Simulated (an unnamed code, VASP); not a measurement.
Zr3W: VASP beside the unnamed code

```
Zr W
1.0
    -0.00043   -0.00193    4.68695
     3.60749   -4.92476    0.00228
     3.60788    4.92683   -0.00287
Zr W
6 2
Cartesian
  3.6087 -1.1316 3.5155
  3.6063 1.1239 1.1717
  1.6226 1.2175 3.5156
  5.5960 -1.2171 1.1704
  1.6194 -1.2190 1.1706
  5.5920 1.2193 3.5159
  3.6071 3.6437 3.5101
  3.6078 -3.6360 1.1756
```

Change from the starting cell: cell x1, atoms moved at random (sigma 0.1 Å) and cell strained at random (1.5 %), then relaxed without symmetry.

Alike in both runs: functional PBE; k mesh 6 × 4 × 4; occupations gaussian, width 0.2 eV; no spin polarisation.

The unnamed code relaxed the structure, and its values are those at the end. VASP's run is a single point on that final structure, the one shown.

|  | VASP | unnamed code |
| --- | --- | --- |
| version | VASP 6.6.1 | unnamed code |
| potentials or method | VASP PAW PBE potentials, release 64 (Zr_sv, W_sv) | scalar-relativistic, plane waves, PAW |
| plane-wave cutoff (eV) | 500 | 420 |
| valence electrons in the cell | 100 | 100 |

```csv
,VASP,unnamed code,unnamed code less VASP
gap on the k mesh at the Fermi level (eV),none,none,-
pressure (GPa),0.1,0.0,-0.08
rms of the force components (eV/Å),0.010,0.010,+0.0002
```

A gap of «none» marks a metal or a gap that the smearing closes. With one functional, cell and mesh, what is left measures potentials, basis and numerics.

Spin-orbit coupling is off throughout.

Cost of the runs:

- unnamed code: 9.1 min of wall time on 1 thread of an Intel Xeon at 2.5 GHz (Skylake/Cascade Lake), started by `dft run input.yaml --threads 1 --pin off --max-ram 2560MiB --backend cpu --events-out ev --progress --plain --runs-dir out`.

Each run was timed once on a shared host, so it is rough. The unnamed code's time covers its whole relaxation, of 6 steps. The unnamed code was a development build.
